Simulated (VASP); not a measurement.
Crystal: Ni.

```
Ni
1.0
    -1.38372    1.38372    1.38372
     1.38372   -1.38372    1.38372
     1.38372    1.38372   -1.38372
Ni
1
Cartesian
  0.0000 0.0000 0.0000
```

This isn't the form of Ni at room conditions, which is fcc.

```yaml
Program: VASP 6.6.1
Task: relaxation of cell and atoms
Functional: HSE06
Potentials_or_basis: VASP PAW PBE potentials, release 64 (Ni)
Cutoff: 600 eV
k_mesh: 7 × 7 × 7
Occupations: fermi-dirac, width 0.05 eV
Spin: collinear spin, ferromagnetic start
Starting_moments: "[1.0] μB"
```

At the start: pressure 7.1 GPa; volume 10.60 Å³/atom.

Task: Where does the relaxation end?

Result: Over 4 steps the energy falls by 6.8 meV/atom and the volume is 10.95 Å³/atom (+3.3 %); space group Im-3m (No. 229, to 0.1 Å) before and after; moment 0.86 μB per cell.

The path:
```csv
step,energy change (eV),largest force (eV/Å),pressure (GPa),volume (Å³)
1,0.0000,0.0000,7.14,10.60
2,0.0009,0.0000,-5.98,11.34
3,-0.0068,0.0000,0.15,10.94
4,-0.0068,0.0000,0.00,10.95
```

Final structure:
```cif
data_structure
_symmetry_space_group_name_H-M 'P 1'
_symmetry_Int_Tables_number 1
_cell_length_a 2.4227
_cell_length_b 2.4227
_cell_length_c 2.4227
_cell_angle_alpha 109.471
_cell_angle_beta 109.471
_cell_angle_gamma 109.471
_cell_volume 10.95
loop_
_atom_site_label
_atom_site_type_symbol
_atom_site_fract_x
_atom_site_fract_y
_atom_site_fract_z
_atom_site_occupancy
Ni1 Ni 0.00000 0.00000 0.00000 1
```

Caveat: the k points lie up to 0.45 Å⁻¹ apart in the final cell; the PAW data sets were made with another functional, which shifts forces and pressure a little.

The HSE06 cell relaxation behind this took 2.8 h of wall time on one MPI rank of virtual AMD Turin. Launch command: `mpirun -np 1 vasp_std > vasp.out`. The host was shared with other jobs, which can slow a run.
